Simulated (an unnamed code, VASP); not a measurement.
## AlGa3N4 in VASP and in the unnamed code

The input POSCAR:

```
AlGa3N4
1.0
    0.0000000000     -4.4653444451      0.0000000000
    0.0000000000      0.0000000000     -4.4653444451
    8.9306888901     -0.7443729190     -0.7443729190
Al Ga N
2 6 8
Direct
   -0.1356687950     -0.1356687950      0.8138500000
   -0.0523187950     -0.0523187950      0.3138500000
    0.4893562050     -0.0106437950      0.0638500000
    0.4060062050     -0.0939937950      0.5638500000
   -0.0106437950      0.4893562050      0.0638500000
   -0.0939937950      0.4060062050      0.5638500000
    0.3643312050      0.3643312050      0.8138500000
    0.4476812050      0.4476812050      0.3138500000
    0.2127216395      0.7234237497      0.1915255275
    0.1293716395      0.6400737497      0.6915255275
    0.7234237497      0.2127216395      0.1915255275
    0.6400737497      0.1293716395      0.6915255275
    0.0885886603      0.0885886603      0.9361744725
    0.1719386603      0.1719386603      0.4361744725
    0.5992907705      0.5992907705      0.9361744725
    0.6826407705      0.6826407705      0.4361744725
```

The input INCAR.step1:

```
  ALGO = Normal
  EDIFF = 1E-4
  ENCUT = 520
  GGA = PE
  ISMEAR = 0
  LASPH = True
  LCHARG = False
  LREAL = Auto
  LWAVE = True
  NBANDS = 76
  NELM = 80
  PREC = Accurate
  SIGMA = 0.05
```

The input INCAR.step2:

```
  ALGO = Normal
  EDIFF = 1E-7
  ENCUT = 520
  ISIF = 2
  ISMEAR = 0
  ISTART = 1
  LASPH = True
  LCHARG = False
  LMIXTAU = True
  LREAL = Auto
  LWAVE = False
  METAGGA = R2SCAN
  NBANDS = 76
  NELM = 80
  PREC = Accurate
  SIGMA = 0.05
```

KPOINTS

```
k-points
0
Gamma
  5 5 3
```

Input for the unnamed code:

```yaml
crystal:
  lattice:
    - [0.0, -4.4653444451, 0.0]
    - [0.0, 0.0, -4.4653444451]
    - [8.9306888901, -0.744372919, -0.744372919]
  atoms:
    - { symbol: Al, position: [-0.135668795, -0.135668795, 0.81385] }
    - { symbol: Al, position: [-0.052318795, -0.052318795, 0.31385] }
    - { symbol: Ga, position: [0.489356205, -0.010643795, 0.06385] }
    - { symbol: Ga, position: [0.406006205, -0.093993795, 0.56385] }
    - { symbol: Ga, position: [-0.010643795, 0.489356205, 0.06385] }
    - { symbol: Ga, position: [-0.093993795, 0.406006205, 0.56385] }
    - { symbol: Ga, position: [0.364331205, 0.364331205, 0.81385] }
    - { symbol: Ga, position: [0.447681205, 0.447681205, 0.31385] }
    - { symbol: "N", position: [0.2127216395, 0.7234237497, 0.1915255275] }
    - { symbol: "N", position: [0.1293716395, 0.6400737497, 0.6915255275] }
    - { symbol: "N", position: [0.7234237497, 0.2127216395, 0.1915255275] }
    - { symbol: "N", position: [0.6400737497, 0.1293716395, 0.6915255275] }
    - { symbol: "N", position: [0.0885886603, 0.0885886603, 0.9361744725] }
    - { symbol: "N", position: [0.1719386603, 0.1719386603, 0.4361744725] }
    - { symbol: "N", position: [0.5992907705, 0.5992907705, 0.9361744725] }
    - { symbol: "N", position: [0.6826407705, 0.6826407705, 0.4361744725] }
basis:
  ecutwfc: 500
kpoints:
  mp_grid: { grid: [5, 5, 3] }
hamiltonian:
  xc: r2scan
scf:
  occupations: { method: gaussian, width: 0.05 }
output:
  forces: true
  stress: true
  eigenvalues: true
  write_density: true
  write_potential: true
  elf: true
  volumetric_format: npy
```

Alike in both runs: task single point; functional r2SCAN; k mesh 5 × 5 × 3; occupations gaussian, width 0.05 eV; no spin polarisation.

|  | VASP | unnamed code |
| --- | --- | --- |
| version | VASP 6.6.1 | unnamed code |
| potentials or method | VASP PAW PBE potentials, release 64 (Al, Ga_d, N) | scalar-relativistic, plane waves, PAW |
| plane-wave cutoff (eV) | 520 | 500 |
| valence electrons in the cell | 124 | 124 |

VASP gave:

- gap on the k mesh at the Fermi level (eV): 1.26
- least direct gap on the mesh (eV): 1.39
- pressure (GPa): -1.1
- traceless stress, the component that is largest in VASP (GPa): 7.46
- rms of the force components (eV/Å): 0.861

Q: Estimate the unnamed code's values.

A: gap on the k mesh at the Fermi level (eV): 1.26; least direct gap on the mesh (eV): 1.39; pressure (GPa): -1.7; traceless stress, the component that is largest in VASP (GPa): 7.45; rms of the force components (eV/Å): 0.862.

VASP's potentials were made for PBE, not for r2SCAN. Atom by atom the forces differ by 0.034 eV/Å (rms over components).

Cost of the runs:

- unnamed code: 40 s of wall time on 2 threads of an Intel Xeon Platinum 8259CL (Skylake/Cascade Lake), started by `dft run input.yaml --threads 2 --pin off --max-ram 5120MiB --backend cpu --events-out ev --progress --plain --runs-dir out`.

Each run was timed once on a shared host, so it is rough. A time includes anything else that the run computed. The unnamed code was a development build. These times show the scale of the cost.
